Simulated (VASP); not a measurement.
# SiC (Cmc2_1) in VASP: notebook

The runs below take SiC through single point, with LDA.

Everything below comes from runs of VASP 6.6.1. Logs are shortened: lines on timing, memory, paths and dates and some standing lists are left out, and cuts for length are marked.

## Step 1: The cell of the first run

The structure is orthorhombic, space group Cmc2_1 (No. 36). The conventional cell has a = 3.058 Å, b = 5.297 Å, c = 10.012 Å, α = 90.00°, β = 90.00°, γ = 90.00°. Within 2.5 Å of Si (site symmetry m) lie 4 C at 1.87 to 1.90 Å. Si (site symmetry m) has 4 C at 1.84 to 1.89 Å within 2.4 Å. C (site symmetry m) has 4 Si at 1.84 to 1.90 Å within 2.4 Å. C (site symmetry m) has 4 Si at 1.87 to 1.88 Å within 2.5 Å.

## Step 2: Single point, LDA (atoms displaced along a vibrational mode)

Input file INCAR:

```
SYSTEM = SiC
PREC = Accurate
ENCUT = 600
EDIFF = 1E-6
ISMEAR = 0
SIGMA = 0.05
LREAL = .False.
LASPH = .True.
NELM = 120
ALGO = Normal
ISIF = 2
LWAVE = .False.
LCHARG = .False.
NBANDS = 26
GGA_COMPAT = .False.
```

Input file KPOINTS:

```
Automatic mesh
0
Gamma
  12 12 4
  0 0 0
```

Input file POSCAR:

```
SiC
1.0
    3.0584677755      0.0000000000      0.0000000000
   -1.5292338877      2.6487107903      0.0000000000
    0.0000000000      0.0000000000     10.0120151167
Si C
4 4
Direct
    0.7080075335      0.4160150670      0.9378428256
    0.2919924665      0.5839849330      0.4378428256
   -0.0180601498     -0.0361202996      0.6879007609
    0.0180601498      0.0361202996      0.1879007609
    0.6541345824      0.3082691648      0.7498079005
    0.3458654176      0.6917308352      0.2498079005
   -0.0409063301     -0.0818126602      0.5004475130
    0.0409063301      0.0818126602      0.0004475130
```

Potentials or basis: VASP PAW LDA potentials, release 64 (Si, C).

The run is started by

```sh
$ cat potpaw_LDA.64/Si/POTCAR potpaw_LDA.64/C/POTCAR > POTCAR
$ mpirun -np 1 vasp_std > vasp.out
```

OUTCAR:

```text
SYSTEM = SiC
   PREC = Accurate
   ENCUT = 600
   EDIFF = 1E-6
   ISMEAR = 0
   LREAL = .False.
   LASPH = .True.
   NELM = 120
   ISIF = 2

 ion  position               nearest neighbor table
   1  0.708  0.416  0.938-   8 1.87   8 1.87   8 1.87   5 1.90   3 2.89   4 2.99   4 3.10   4 3.10

   2  0.292  0.584  0.438-   7 1.87   7 1.87   7 1.87   6 1.90   4 2.89   3 2.99   3 3.10   3 3.10

   3  0.982  0.964  0.688-   5 1.84   7 1.88   5 1.89   5 1.89   1 2.89   2 2.99   2 3.10   2 3.10

   4  0.018  0.036  0.188-   6 1.84   8 1.88   6 1.89   6 1.89   2 2.89   1 2.99   1 3.10   1 3.10

   5  0.654  0.308  0.750-   3 1.84   3 1.89   3 1.89   1 1.90
   6  0.346  0.692  0.250-   4 1.84   4 1.89   4 1.89   2 1.90
   7  0.959  0.918  0.500-   2 1.87   2 1.87   2 1.87   3 1.88
   8  0.041  0.082  0.000-   1 1.87   1 1.87   1 1.87   4 1.88

  LATTYP: Found a hexagonal cell.
 ALAT       =     3.0584677755
 C/A-ratio  =     3.2735395144

  Lattice vectors:

 A1 = (   3.0584677755,   0.0000000000,   0.0000000000)
 A2 = (  -1.5292338877,   2.6487107903,   0.0000000000)
 A3 = (   0.0000000000,   0.0000000000,  10.0120151167)

Analysis of symmetry for initial positions (statically):
=====================================================================
 Subroutine PRICEL returns:
 Original cell was already a primitive cell.

 Routine SETGRP: Setting up the symmetry group for a
 hexagonal supercell.

 Subroutine GETGRP returns: Found  4 space group operations
 (whereof  2 operations were pure point group operations)
 out of a pool of 24 trial point group operations.

The static configuration has the point symmetry C_1h.
 The point group associated with its full space group is C_2v.

Analysis of symmetry for dynamics (positions and initial velocities):
=====================================================================
 Subroutine PRICEL returns:
 Original cell was already a primitive cell.

 Routine SETGRP: Setting up the symmetry group for a
 hexagonal supercell.

 Subroutine GETGRP returns: Found  4 space group operations
 (whereof  2 operations were pure point group operations)
 out of a pool of 24 trial point group operations.

The dynamic configuration has the point symmetry C_1h.
 The point group associated with its full space group is C_2v.

 Subroutine INISYM returns: Found  4 space group operations
 (whereof  2 operations are pure point group operations),
 and found     1 'primitive' translations

----------------------------------------------------------------------------------------

                                     Primitive cell

  volume of cell :      81.1073

  direct lattice vectors                    reciprocal lattice vectors
     3.058467776  0.000000000  0.000000000     0.326961104  0.188771081  0.000000000
    -1.529233888  2.648710790  0.000000000     0.000000000  0.377542163  0.000000000
     0.000000000  0.000000000 10.012015117     0.000000000  0.000000000  0.099879993

  length of vectors
     3.058467776  3.058467776 10.012015117     0.377542163  0.377542163  0.099879993

  position of ions in fractional coordinates (direct lattice)
     0.708007534  0.416015067  0.937842826
     0.291992466  0.583984933  0.437842826
     0.981939850  0.963879700  0.687900761
     0.018060150  0.036120300  0.187900761
     0.654134582  0.308269165  0.749807901
     0.345865418  0.691730835  0.249807901
     0.959093670  0.918187340  0.500447513
     0.040906330  0.081812660  0.000447513

  ion indices of the primitive-cell ions
   primitive index   ion index
                 1           1
                 2           2
                 3           3
                 4           4
                 5           5
                 6           6
                 7           7
                 8           8

----------------------------------------------------------------------------------------

 KPOINTS: Automatic mesh

Automatic generation of k-mesh.
 Grid dimensions read from file:
 generate k-points for:   12   12    4

 Generating k-lattice:

[... 57 lines left out ...]
      5       0.0931      2.00000
      6       4.0233      2.00000
[... 18 lines left out ...]
     25      16.3513      0.00000
     26      16.5974      0.00000

 k-point     5 :       0.0000    0.1667    0.0000
  band No.  band energies     occupation
      1      -6.6956      2.00000
      2      -5.5141      2.00000
      3      -5.4657      2.00000
      4      -3.0822      2.00000
      5       0.0917      2.00000
      6       3.9907      2.00000
[... 18 lines left out ...]
     25      16.5032      0.00000
     26      16.7521      0.00000

 k-point     6 :       0.2500   -0.0000    0.0000
  band No.  band energies     occupation
      1      -6.1002      2.00000
      2      -4.9395      2.00000
      3      -4.8976      2.00000
      4      -2.6212      2.00000
      5       0.6061      2.00000
      6       3.0452      2.00000
[... 427 lines left out ...]
 k-point    21 :      -0.3333    0.2500    0.0000
  band No.  band energies     occupation
      1      -5.6351      2.00000
      2      -4.4961      2.00000
      3      -4.4602      2.00000
      4      -2.3005      2.00000
      5       0.9488      2.00000
      6       2.3414      2.00000
[... 18 lines left out ...]
     25      16.6979      0.00000
     26      16.8141      0.00000

 k-point    22 :       0.3333    0.0833    0.0000
  band No.  band energies     occupation
      1      -4.7441      2.00000
      2      -3.6845      2.00000
      3      -3.6487      2.00000
      4      -1.8997      2.00000
      5       0.8012      2.00000
      6       1.2200      2.00000
[... 18 lines left out ...]
     25      17.2903      0.00000
     26      17.6701      0.00000

 k-point    23 :      -0.0833    0.4167    0.0000
  band No.  band energies     occupation
      1      -4.7237      2.00000
      2      -3.7067      2.00000
      3      -3.5795      2.00000
      4      -1.8410      2.00000
      5       0.5521      2.00000
      6       1.1653      2.00000
[... 18 lines left out ...]
     25      17.1031      0.00000
     26      17.5943      0.00000

 k-point    24 :      -0.4167    0.3333    0.0000
  band No.  band energies     occupation
      1      -4.7498      2.00000
      2      -3.6825      2.00000
      3      -3.6636      2.00000
      4      -1.9089      2.00000
      5       0.8196      2.00000
      6       1.2163      2.00000
[... 18 lines left out ...]
     25      16.6434      0.00000
     26      17.3348      0.00000

 [... further k-points ...]

------------------------ aborting loop because EDIFF is reached ----------------------------------------

  FORCE on cell =-STRESS in cart. coord.  units (eV):
  Direction    XX          YY          ZZ          XY          YZ          ZX
  --------------------------------------------------------------------------------------
  -------------------------------------------------------------------------------------
  Total       -0.0620582     -0.1782540      0.0175245     -0.0000000      0.0000000      0.0000000
  in kB       -1.2258845     -3.5211929      0.3461755     -0.0000000      0.0000000      0.0000000
  external PRESSURE =      -1.4669673 kB  Pullay stress =       0.0000000 kB

 VOLUME and BASIS-vectors are now :
 -----------------------------------------------------------------------------
  energy-cutoff  :      600.00
  volume of cell :       81.11
      direct lattice vectors                 reciprocal lattice vectors
     3.058467776  0.000000000  0.000000000     0.326961104  0.188771081  0.000000000
    -1.529233888  2.648710790  0.000000000     0.000000000  0.377542163  0.000000000
     0.000000000  0.000000000 10.012015117     0.000000000  0.000000000  0.099879993

 POSITION                                       TOTAL-FORCE (eV/Angst)
 -----------------------------------------------------------------------------------
      1.52923      1.10190      9.38970        -0.000000     -0.869645     -0.105666
      0.00000      1.54681      4.38369         0.000000      0.869645     -0.105666
      1.52923      2.55304      6.88727         0.000000      0.405332     -0.054053
      0.00000      0.09567      1.88127        -0.000000     -0.405332     -0.054053
      1.52923      0.81652      7.50709         0.000000      0.019629      0.153676
      0.00000      1.83219      2.50108        -0.000000     -0.019629      0.153676
      1.52923      2.43201      5.01049         0.000000      0.346401      0.006044
      0.00000      0.21670      0.00448        -0.000000     -0.346401      0.006044
 -----------------------------------------------------------------------------------
    total drift:                               -0.000000     -0.000000      0.000395

  FREE ENERGIE OF THE ION-ELECTRON SYSTEM (eV)
  ---------------------------------------------------
  free  energy   TOTEN  =       -66.2850858409 eV

  energy  without entropy=      -66.2850858409  energy(sigma->0) =      -66.28508584
```

It took 4 min on 1 thread of Oxide Virtual Turin-like, shared host; peak memory 0.31 GiB.

Results:

- Free energy: -66.2851 eV
- Pressure: -0.1 GPa
- Largest force: 0.876 eV/Å
- Band gap on the k mesh: 1.83 eV (least direct gap 3.02 eV)

Forces on the atoms (eV/Å):
```
Si   0.000 -0.870 -0.106
Si   0.000  0.870 -0.106
Si   0.000  0.405 -0.054
Si   0.000 -0.405 -0.054
C    0.000  0.020  0.154
C    0.000 -0.020  0.154
C    0.000  0.346  0.006
C    0.000 -0.346  0.006
```

Caveat: the cell differs from its parent crystal (atoms displaced along a vibrational mode).

## Step 3: Single point, LDA (atoms displaced along a vibrational mode)

Input file INCAR:

```
SYSTEM = SiC
ALGO = Normal
EDIFF = 1E-6
ENCUT = 600
GGA = CA
GGA_COMPAT = .False.
ISIF = 2
ISMEAR = 0
LASPH = .True.
LCHARG = .False.
LREAL = .False.
LWAVE = .False.
NBANDS = 26
NELM = 120
PREC = Accurate
SIGMA = 0.05
```

Input file KPOINTS:

```
k-points
0
Gamma
  12 12 4
  0 0 0
```

Input file POSCAR:

```
SiC
1.0
    3.0584677755      0.0000000000      0.0000000000
   -1.5292338877      2.6487107903      0.0000000000
    0.0000000000      0.0000000000     10.0120151167
Si C
4 4
Direct
    0.6459962333      0.2919924665      0.9378428256
    0.3540037667      0.7080075335      0.4378428256
    0.0090300749      0.0180601498      0.6879007609
   -0.0090300749     -0.0180601498      0.1879007609
    0.6729327088      0.3458654176      0.7498079005
    0.3270672912      0.6541345824      0.2498079005
    0.0204531650      0.0409063301      0.5004475130
   -0.0204531650     -0.0409063301      0.0004475130
```

Potentials or basis: VASP PAW LDA potentials, release 64 (Si, C).

The run is started by

```sh
$ cat potpaw_LDA.64/Si/POTCAR potpaw_LDA.64/C/POTCAR > POTCAR
$ mpirun -np 1 vasp_std > vasp.out
```

It took 2.7 min on 1 thread of Oxide Virtual Turin-like, shared host; peak memory 0.31 GiB.

It converged, with:

```yaml
Free_energy: -66.5147 eV
Pressure: 0.1 GPa
Largest_force: 0.402 eV/Å
Band_gap_on_the_k_mesh: 2.09 eV (least direct gap 3.26 eV)
```

Forces on the atoms (eV/Å):
```
Si   0.000  0.401 -0.031
Si   0.000 -0.401 -0.031
Si   0.000 -0.168 -0.012
Si   0.000  0.168 -0.012
C    0.000 -0.077  0.040
C    0.000  0.077  0.040
C    0.000 -0.181  0.003
C    0.000  0.181  0.003
```

Stress tensor (GPa, compression positive):
```
 0.66  0.00  0.00
 0.00 -0.41  0.00
 0.00  0.00  0.17
```

Levels at points of the mesh, in eV from the valence-band top:
| k point | band 12 | band 13 | band 14 | band 15 | band 16 | band 17 | band 18 | band 19 | band 20 | band 21 |
| --- | --- | --- | --- | --- | --- | --- | --- | --- | --- | --- |
| (0.00, 0.00, 0.00) | -0.73 | -0.55 | -0.11 | -0.04 | 0.00 | 5.19 | 5.72 | 6.35 | 6.43 | 6.79 |
| (0.50, 0.00, 0.00) | -2.47 | -2.43 | -2.27 | -1.61 | -1.18 | 2.09 | 2.27 | 4.16 | 4.75 | 5.27 |
| (0.00, 0.50, 0.00) | -2.48 | -2.47 | -2.22 | -1.60 | -1.21 | 2.22 | 2.24 | 4.05 | 4.51 | 5.09 |
| (0.00, 0.00, 0.50) | -1.05 | -0.31 | -0.31 | -0.19 | -0.19 | 5.38 | 5.38 | 6.69 | 6.69 | 7.04 |
| (0.50, 0.00, 0.50) | -3.09 | -2.59 | -2.59 | -1.60 | -1.60 | 2.54 | 2.54 | 4.11 | 4.11 | 6.02 |
| (0.00, 0.50, 0.50) | -3.13 | -2.52 | -2.52 | -1.64 | -1.64 | 2.55 | 2.55 | 4.09 | 4.09 | 6.08 |

Caveat: the cell differs from its parent crystal (atoms displaced along a vibrational mode). A k mesh can miss the band edges.

## Step 4: Single point, LDA (atoms displaced along a vibrational mode)

Input file INCAR:

```
ALGO = Normal
EDIFF = 1E-6
ENCUT = 600
GGA_COMPAT = False
ISIF = 2
ISMEAR = 0
LASPH = True
LCHARG = False
LREAL = False
LWAVE = False
NBANDS = 26
NELM = 120
PREC = Accurate
SIGMA = 0.05
```

Input file KPOINTS:

```
k-points
0
Gamma
  12 12 4
```

Input file POSCAR:

```
SiC
1.0
    3.0584677755      0.0000000000      0.0000000000
   -1.5292338877      2.6487107903      0.0000000000
    0.0000000000      0.0000000000     10.0120151167
Si C
4 4
Direct
    0.6873371001      0.3746742001      0.9378428256
    0.3126628999      0.6253257999      0.4378428256
   -0.0090300749     -0.0180601498      0.6879007609
    0.0090300749      0.0180601498      0.1879007609
    0.6604006245      0.3208012491      0.7498079005
    0.3395993755      0.6791987509      0.2498079005
   -0.0204531650     -0.0409063301      0.5004475130
    0.0204531650      0.0409063301      0.0004475130
```

The run is started by

```sh
$ cat potpaw_LDA.64/Si/POTCAR potpaw_LDA.64/C/POTCAR > POTCAR
$ mpirun -np 1 vasp_std > vasp.out
```

Wall time 3.2 min (1 thread of Oxide Virtual Turin-like, shared host); peak memory 0.31 GiB.

The run converged. Its results:

```
Free energy            : -66.5136 eV
Pressure               : 0.1 GPa
Largest force          : 0.428 eV/Å
Band gap on the k mesh : 2.01 eV (least direct gap 3.16 eV)
```

Forces on the atoms (eV/Å):
```
Si   0.000 -0.427 -0.030
Si   0.000  0.427 -0.030
Si   0.000  0.193 -0.014
Si   0.000 -0.193 -0.014
C    0.000  0.031  0.041
C    0.000 -0.031  0.041
C    0.000  0.173  0.002
C    0.000 -0.173  0.002
```

Stress tensor (GPa, compression positive):
```
-0.03  0.00  0.00
 0.00  0.27  0.00
 0.00  0.00  0.18
```

Levels at points of the mesh, in eV from the valence-band top:
| k point | band 13 | band 14 | band 15 | band 16 | band 17 | band 18 | band 19 | band 20 |
| --- | --- | --- | --- | --- | --- | --- | --- | --- |
| (0.00, 0.00, 0.00) | -0.53 | -0.13 | -0.06 | 0.00 | 5.17 | 5.71 | 6.33 | 6.43 |
| (0.50, 0.00, 0.00) | -2.47 | -2.28 | -1.59 | -1.22 | 2.17 | 2.25 | 4.06 | 4.61 |
| (0.00, 0.50, 0.00) | -2.40 | -2.25 | -1.67 | -1.15 | 2.01 | 2.25 | 4.21 | 4.70 |
| (0.00, 0.00, 0.50) | -0.33 | -0.33 | -0.20 | -0.20 | 5.37 | 5.37 | 6.73 | 6.73 |
| (0.50, 0.00, 0.50) | -2.57 | -2.57 | -1.64 | -1.64 | 2.55 | 2.55 | 4.10 | 4.10 |
| (0.00, 0.50, 0.50) | -2.61 | -2.61 | -1.60 | -1.60 | 2.50 | 2.50 | 4.08 | 4.08 |

Caveat: the cell differs from its parent crystal (atoms displaced along a vibrational mode).

## Step 5: Single point, LDA (atoms displaced along a vibrational mode, the cell strained)

Input file INCAR:

```
ALGO = Normal
EDIFF = 1E-6
ENCUT = 600
GGA = CA
GGA_COMPAT = F
ISIF = 2
ISMEAR = 0
LASPH = T
LCHARG = T
LELF = T
LREAL = F
LVHAR = T
LWAVE = F
NBANDS = 26
NELM = 120
PREC = Accurate
SIGMA = 0.05
```

KPOINTS is that of step 4.

Input file POSCAR:

```
SiC
1.0
    3.0584677755      0.0000000000      0.0000000000
   -1.5292338877      2.7414156679      0.0000000000
    0.0000000000      0.0000000000     10.0120151167
Si C
4 4
Direct
    0.7080075335      0.4160150670      0.9378428256
    0.2919924665      0.5839849330      0.4378428256
   -0.0180601498     -0.0361202996      0.6879007609
    0.0180601498      0.0361202996      0.1879007609
    0.6541345824      0.3082691648      0.7498079005
    0.3458654176      0.6917308352      0.2498079005
   -0.0409063301     -0.0818126602      0.5004475130
    0.0409063301      0.0818126602      0.0004475130
```

The run is started by

```sh
$ cat potpaw_LDA.64/Si/POTCAR potpaw_LDA.64/C/POTCAR > POTCAR
$ mpirun -np 1 vasp_std > vasp.out
```

Run time: 6 min. Hardware: 1 thread of Oxide Virtual Turin-like, shared host; peak memory 0.33 GiB.

The run converged. Its results:

```yaml
Free_energy: -66.1128 eV
Pressure: -7.6 GPa
Largest_force: 0.717 eV/Å
Band_gap_on_the_k_mesh: 1.84 eV (least direct gap 2.83 eV)
```

Forces in eV/Å, atoms in the order of the input:
```
Si   0.000 -0.717  0.011
Si   0.000  0.717  0.011
Si   0.000  0.152  0.132
Si   0.000 -0.152  0.132
C    0.000  0.379 -0.056
C    0.000 -0.379 -0.056
C    0.000  0.546 -0.087
C    0.000 -0.546 -0.087
```

Stress tensor (GPa, compression positive):
```
 -2.59   0.00   0.00
  0.00 -18.76   0.00
  0.00   0.00  -1.36
```

Levels at points of the mesh, in eV from the valence-band top:
```tsv
k point	band 12	band 13	band 14	band 15	band 16	band 17	band 18	band 19	band 20	band 21
(0.00, 0.00, 0.00)	-0.92	-0.52	-0.48	0.00	0.00	4.44	5.16	5.19	5.55	6.28
(0.50, 0.00, 0.00)	-2.86	-2.76	-2.27	-1.52	-1.48	1.87	2.09	3.43	4.02	4.77
(0.00, 0.50, 0.00)	-2.34	-2.21	-2.18	-1.72	-0.99	1.84	2.29	4.18	4.37	5.25
(0.00, 0.00, 0.50)	-1.13	-0.66	-0.66	-0.20	-0.20	4.66	4.66	5.65	5.65	6.50
(0.50, 0.00, 0.50)	-3.37	-2.62	-2.62	-1.86	-1.86	2.23	2.23	3.76	3.76	5.32
(0.00, 0.50, 0.50)	-2.93	-2.65	-2.65	-1.43	-1.43	2.51	2.51	3.95	3.95	5.89
```

Caveat: the cell differs from its parent crystal (atoms displaced along a vibrational mode, the cell strained); the stress differs along the axes, from -19 to -1 GPa.

## Step 6: Summary

| cell | gap on the mesh (eV) | pressure (GPa) | largest force (eV/Å) |
| --- | --- | --- | --- |
| a = 3.058, b = 3.058, c = 10.012 Å, angles 90.0, 90.0, 120.0°, 8 atoms, atomic positions A | 1.83 | -0.1 | 0.88 |
| a = 3.058, b = 3.058, c = 10.012 Å, angles 90.0, 90.0, 120.0°, 8 atoms, atomic positions B | 2.09 | 0.1 | 0.40 |
| a = 3.058, b = 3.058, c = 10.012 Å, angles 90.0, 90.0, 120.0°, 8 atoms, atomic positions C | 2.01 | 0.1 | 0.43 |
| a = 3.058, b = 3.139, c = 10.012 Å, angles 90.0, 90.0, 119.2°, 8 atoms, atomic positions A | 1.84 | -7.6 | 0.72 |

Alike in all rows: task single point; level LDA; potentials or basis VASP PAW LDA potentials, release 64 (Si, C); no spin polarisation; k mesh 12 × 12 × 4; cutoff (eV) 600; smearing gaussian 0.05 eV.

Caveats: the stress differs along the axes, from -19 to -1 GPa (at least some runs).

Absolute energies hang on the potentials; compare differences alone.
